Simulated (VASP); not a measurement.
A run of VASP 6.6.1 is set up as follows.

INCAR

```
PREC     = Accurate       # precision mode
ENCUT    = 640            # plane-wave cutoff, eV
EDIFF    = 1E-6           # SCF threshold, eV
ISMEAR   = 0              # smearing method
SIGMA    = 0.1            # smearing width, eV
LREAL    = False          # projectors in reciprocal space
LASPH    = True           # aspherical terms in the spheres
NELM     = 300            # most SCF steps
ALGO     = All            # electronic algorithm
ISIF     = 2              # what is computed and relaxed
LWAVE    = False          # write WAVECAR
LCHARG   = False          # write CHGCAR
GGA      = PE             # functional
NBANDS   = 29             # bands
GGA_COMPAT= False        
ISEARCH  = 1            
KPAR     = 4
```

KPOINTS

```
regular mesh
0
Gamma
  6 6 4
```

POSCAR

```
Zr2TiB2
1.0
    3.0323519924      0.0000000000      0.0000000000
    0.0000000000      3.0323519924      0.0000000000
    0.0000000000      0.0000000000      8.4540104541
Zr Ti B
2 1 2
Direct
    0.5000000000      0.5000000000      0.7263607156
    0.5000000000      0.5000000000      0.2736392844
    0.0000000000      0.0000000000      0.0000000000
    0.5000000000      0.0000000000      0.5000000000
    0.0000000000      0.5000000000      0.5000000000
```

Potentials or basis: VASP PAW PBE potentials, release 64 (Zr_sv, Ti_sv, B).

Launch:

```bash
$ cat potpaw_PBE.64/Zr_sv/POTCAR potpaw_PBE.64/Ti_sv/POTCAR potpaw_PBE.64/B/POTCAR > POTCAR
$ mpirun -np 4 vasp_std > vasp.out
```

**Question.** Estimate the pressure.

**Answer.** 0.1 GPa.

**Question.** Predict the band gap on the k mesh.

**Answer.** Zero (bands 21 and 22 overlap by 0.80 eV).

**Question.** Predict the largest force.

**Answer.** 0.010 eV/Å.

Stress tensor (GPa, compression positive):
```
-0.05  0.00  0.00
 0.00 -0.05  0.00
 0.00  0.00  0.42
```

Cost: the PBE single point behind this (5 atoms in its input) needed 57 s of wall time on 4 MPI ranks of Intel Xeon 6975P-C (Granite Rapids). The host was shared with other jobs, which can slow a run.
